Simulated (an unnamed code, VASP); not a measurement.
Eu2CoSi3: VASP beside the unnamed code

The input INCAR:

```
PREC = Accurate ; ENCUT = 520
EDIFF = 1E-6 ; ISMEAR = -1
SIGMA = 0.05 ; LREAL = F
LASPH = T ; NELM = 150
ALGO = Normal ; ISIF = 2
LWAVE = F ; LCHARG = F
ISPIN = 2 ; MAGMOM = 7 7 2 0 0 0
LORBIT = 11 ; LMAXMIX = 6
GGA = PE ; NBANDS = 40
```

File KPOINTS:

```
Automatic mesh
0
Gamma
  8 8 3
```

Contents of POSCAR:

```
Eu2CoSi3
1.0
    3.9529169651      0.0000000000      0.0000000000
   -1.9764584825      3.4233265108      0.0000000000
    0.0000000000      0.0000000000      8.6556161795
Eu Co Si
2 1 3
Direct
    0.6666666667      0.3333333333      0.2602240000
    0.6666666667      0.3333333333      0.7397760000
    0.0000000000      0.0000000000      0.5000000000
    0.3333333333      0.6666666667      0.0000000000
    0.3333333333      0.6666666667      0.5000000000
    0.0000000000      0.0000000000      0.0000000000
```

File input.yaml:

```yaml
crystal:
  lattice:
    - [3.9529169651, 0.0, 0.0]
    - [-1.9764584825, 3.4233265108, 0.0]
    - [0.0, 0.0, 8.6556161795]
  atoms:
    - { symbol: Eu, position: [0.6666666667, 0.3333333333, 0.260224], spin: 7.0 }
    - { symbol: Eu, position: [0.6666666667, 0.3333333333, 0.739776], spin: 7.0 }
    - { symbol: Co, position: [0.0, 0.0, 0.5], spin: 2.0 }
    - { symbol: Si, position: [0.3333333333, 0.6666666667, 0.0] }
    - { symbol: Si, position: [0.3333333333, 0.6666666667, 0.5] }
    - { symbol: Si, position: [0.0, 0.0, 0.0] }
hamiltonian:
  xc: pbe
  pseudopotentials: { kind: paw }
magnetization:
  spin_polarized: true
kpoints:
  mp_grid: { grid: [8, 8, 3] }
scf:
  occupations: { method: fermi_dirac, width: 0.05 }
output:
  forces: true
  stress: true
  eigenvalues: true
  write_density: true
  write_potential: true
  elf: true
  volumetric_format: npy
```

Alike in both runs: task single point; functional PBE; k mesh 8 × 8 × 3; occupations fermi-dirac, width 0.05 eV; collinear spin.

```csv
,VASP,unnamed code
version,VASP 6.6.1,unnamed code
potentials or method,"VASP PAW PBE potentials, release 64 (Eu, Co, Si)",unnamed-code PAW
plane-wave cutoff (eV),520,420
valence electrons in the cell,55,63
```

VASP gave:

- gap on the k mesh at the Fermi level (eV): none
- pressure (GPa): 2.5
- traceless stress, the component that is largest in VASP (GPa): -1.49
- rms of the force components (eV/Å): 0.035
- net moment per atom (μB): 2.25
- size of the moment on the site where the two differ most (μB): 6.43

Problem. Estimate the unnamed code's values.

Solution. gap on the k mesh at the Fermi level (eV): none; pressure (GPa): 2.7; traceless stress, the component that is largest in VASP (GPa): -1.44; rms of the force components (eV/Å): 0.035; net moment per atom (μB): 2.25; size of the moment on the site where the two differ most (μB): 6.60.

Site moments also hang on the region over which each program counts them. Atom by atom the forces differ by 0.001 eV/Å (rms over components). A gap of «none» marks a metal or a gap that the smearing closes. The functional is the same, so the differences come from potentials, cutoffs and numerics. VASP's potentials hold 55 valence electrons a cell and the unnamed code's 63, so a difference there can come from the potentials and not from the codes.

Neither program's run includes spin-orbit coupling.

How long it took:

- unnamed code: 24 s of wall time on 2 threads of an Arm Neoverse V2, started by `dft run input.yaml --threads 2 --pin off --max-ram 5120MiB --backend cpu --events-out ev --progress --plain --runs-dir out`.

Each time is that of a single run on a host shared with other jobs, which can slow it. A time includes anything else that the run computed. The unnamed code was a development build. These times show the scale of the cost.
